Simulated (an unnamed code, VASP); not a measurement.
# Two plane-wave programs on BaS

The input INCAR:

```
SYSTEM = BaS
ALGO     = Normal         ! electronic algorithm
EDIFF    = 1E-7           ! SCF threshold, eV
EDIFFG   = -0.002         ! ionic threshold
ENCUT    = 500            ! plane-wave cutoff, eV
GGA      = PE             ! functional
GGA_COMPAT= .False.      
IBRION   = 2              ! ionic algorithm
ISIF     = 3              ! what is computed and relaxed
ISMEAR   = 0              ! smearing method
IVDW     = 12             ! dispersion correction
LASPH    = .True.         ! aspherical terms in the spheres
LCHARG   = .False.        ! write CHGCAR
LREAL    = .False.        ! projectors in reciprocal space
LWAVE    = .False.        ! write WAVECAR
NELM     = 120            ! most SCF steps
NELMIN   = 4            
NSW      = 100            ! ionic steps
PREC     = Accurate       ! precision mode
SIGMA    = 0.02           ! smearing width, eV
```

The input KPOINTS:

```
k-points
0
Gamma
  8 8 8
  0 0 0
```

Contents of POSCAR:

```
BaS
1.0
    0.0000000000      3.2256756200      3.2256756200
    3.2256756200      0.0000000000      3.2256756200
    3.2256756200      3.2256756200      0.0000000000
Ba S
1 1
Direct
    0.0000000000      0.0000000000      0.0000000000
    0.5000000000      0.5000000000      0.5000000000
```

Input for the unnamed code:

```yaml
crystal:
  lattice:
    - [0.0, 3.22567562, 3.22567562]
    - [3.22567562, 0.0, 3.22567562]
    - [3.22567562, 3.22567562, 0.0]
  atoms:
    - { symbol: Ba, position: [0.0, 0.0, 0.0] }
    - { symbol: S, position: [0.5, 0.5, 0.5] }
basis:
  ecutwfc: 420
kpoints:
  mp_grid: { grid: [8, 8, 8] }
hamiltonian:
  xc: pbe
  dispersion: d3bj
  pseudopotentials: { kind: paw, paw: { folder: soft_1 } }
scf:
  occupations: { method: gaussian, width: 0.02 }
output:
  forces: true
  stress: true
  eigenvalues: true
  write_density: true
  write_potential: true
  elf: true
  volumetric_format: npy
relax:
  adjacent_minimum: "off"
  f_tol: 0.002
  max_steps: 80
  cell: { stress_tol: 0.02 }
```

Alike in both runs: task relaxation of cell and atoms; functional PBE; dispersion D3(BJ); k mesh 8 × 8 × 8; occupations gaussian, width 0.02 eV; no spin polarisation.

|  | VASP | unnamed code |
| --- | --- | --- |
| version | VASP 6.6.1 | unnamed code |
| potentials or method | VASP PAW PBE potentials, release 64 (Ba_sv, S) | scalar-relativistic, plane waves, PAW |
| plane-wave cutoff (eV) | 500 | 420 |
| valence electrons in the cell | 16 | 16 |

|  | VASP | unnamed code | unnamed code less VASP |
| --- | --- | --- | --- |
| gap on the k mesh at the Fermi level, each at its own relaxed structure (eV) | 2.11 | 2.19 | +0.078 |
| relaxed volume (Å³/atom) | 32.59 | 32.15 | -0.439 |
| relaxed length of the cell vector where the two differ most in proportion (Å) | 4.517 | 4.497 | -0.0204 |

Neither program's run includes spin-orbit coupling.

How long it took:

|  | unnamed code | VASP |
| --- | --- | --- |
| wall time | 4.2 s | not given |
| run on | 2 threads | 1 core |
| processor | Arm Neoverse V2 | Intel Xeon Platinum 8488C (Sapphire Rapids) |
| launch command | `dft run input.yaml --threads 2 --pin off --max-ram 5120MiB --backend cpu --events-out ev --progress --plain --runs-dir out` | `mpirun -np 1 vasp_std > vasp.out` |

Each time is that of a single run on a host shared with other jobs, which can slow it. The unnamed code's time covers its whole relaxation, of 5 steps. The unnamed code was a development build.
